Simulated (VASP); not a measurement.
Set up this calculation in VASP 6.6.1, as the native input.

| Quantity | Value |
| --- | --- |
| Task | single point |
| Functional | PBE |
| Potentials or basis | VASP PAW PBE potentials, release 64 (Bi_d, N) |
| Cutoff | 600 eV |
| k mesh | 4 × 4 × 4 |
| Occupations | gaussian, width 0.15 eV |
| Spin | no spin polarisation |
| Dipole correction | no |
| Further INCAR settings | ALGO = Normal; EDIFF = 1e-06; NBANDS = 17 |

The structure of BiN lies in POSCAR:

```
BiN
1.0
    3.1826986558      0.0000000000      0.0000000000
    0.0000000000      3.1826986558      0.0000000000
    0.0000000000      0.0000000000      3.1826986558
Bi N
1 1
Direct
    0.0000000000      0.0000000000      0.0000000000
    0.5000000000      0.5000000000      0.5000000000
```

The cell was built from a structure type or drawn by symmetry, and may not be a known phase.

The input as run:

INCAR

```
SYSTEM = BiN
  ALGO = Normal
  EDIFF = 1E-6
  ENCUT = 600
  GGA = PE
  GGA_COMPAT = .FALSE.
  ISIF = 2
  ISMEAR = 0
  LASPH = .TRUE.
  LCHARG = .FALSE.
  LREAL = .FALSE.
  LWAVE = .FALSE.
  NBANDS = 17
  NELM = 120
  PREC = Accurate
  SIGMA = 0.15
```

KPOINTS

```
k-points
0
G
  4 4 4
  0 0 0
```

Potentials or basis: VASP PAW PBE potentials, release 64 (Bi_d, N).

The run is started by

```sh
$ cat potpaw_PBE.64/Bi_d/POTCAR potpaw_PBE.64/N/POTCAR > POTCAR
$ mpirun -np 1 vasp_std > vasp.out
```

It gave:

```
Pressure               : 0.2 GPa
Band gap on the k mesh : zero (bands 10 and 11 overlap by 1.84 eV)
```

Caveat: the k points lie up to 0.49 Å⁻¹ apart, too coarse for converged energies and pressures of a metal; spin-orbit coupling is left out, which moves the levels of the heavy elements.

Wall time 12 s on 1 thread of Intel(R) Xeon(R) Platinum 8375C CPU @ 2.90GHz (Ice Lake), on a shared host, peak memory 0.15 GiB.
